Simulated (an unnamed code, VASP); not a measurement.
# As in VASP and in the unnamed code

INCAR

```
  ALGO = Normal
  EDIFF = 1E-6
  ENCUT = 500
  GGA = CA
  GGA_COMPAT = F
  ISIF = 2
  ISMEAR = 1
  LASPH = T
  LCHARG = F
  LREAL = F
  LWAVE = F
  NBANDS = 12
  NELM = 120
  PREC = Accurate
  SIGMA = 0.01
```

KPOINTS

```
k-points
0
Gamma
  10 10 10
```

POSCAR

```
As
1.0
    1.8799878575      1.0854114956      3.3276505507
   -1.8799878575      1.0854114956      3.3276505507
    0.0000000000     -2.1708229912      3.3276505507
As
2
Direct
    0.7695128170      0.7695128170      0.7695128170
    0.2304871830      0.2304871830      0.2304871830
```

Input for the unnamed code:

```yaml
crystal:
  lattice:
    - [1.8799878575, 1.0854114956, 3.3276505507]
    - [-1.8799878575, 1.0854114956, 3.3276505507]
    - [0.0, -2.1708229912, 3.3276505507]
  atoms:
    - { symbol: As, position: [0.769512817, 0.769512817, 0.769512817] }
    - { symbol: As, position: [0.230487183, 0.230487183, 0.230487183] }
hamiltonian:
  xc: lda
  pseudopotentials:
    kind: paw
    paw:
      As: "pseudopotentials/As.paw"
basis:
  ecutwfc: 420
  fft_grid_basis: typed
kpoints:
  mp_grid: { grid: [10, 10, 10], shift: [0, 0, 0] }
magnetization:
  spin_polarized: false
scf:
  occupations: { method: cold, width: 0.01 }
  lower_state_search: "off"
output:
  stress: true
```

Alike in both runs: task single point; functional LDA; k mesh 10 × 10 × 10; no spin polarisation.

|  | VASP | unnamed code |
| --- | --- | --- |
| version | VASP 6.6.1 | unnamed code |
| potentials or method | VASP PAW LDA potentials, release 64 (As), cutoff 500 eV | plane waves (420 eV) with PAW, scalar-relativistic |
| occupations | methfessel-paxton of order 1, width 0.01 eV | cold, width 0.01 eV |
| valence electrons in the cell | 10 | 30 |

|  | VASP | unnamed code | unnamed code less VASP |
| --- | --- | --- | --- |
| pressure (GPa) | 0.5 | 0.0 | -0.46 |
| traceless stress, the component that is largest in VASP (GPa) | -0.17 | -0.05 | +0.121 |

LDA's correlation is that of Perdew and Zunger in VASP and of Perdew and Wang (1992) in the unnamed code. VASP's potentials hold 10 valence electrons a cell and the unnamed code's 30, so a difference there can come from the potentials and not from the codes.

Time and hardware:

- unnamed code: 2.4 s of wall time on 2 threads of an Arm Neoverse V1, started by `dft run input.yaml --threads 2 --pin off --max-ram 5120MiB --backend cpu --events-out ev --progress --plain --runs-dir out`.

Each run was timed once on a shared host, so it is rough. A run may also have computed things that aren't shown. The unnamed code was a development build. These times show the scale of the cost.
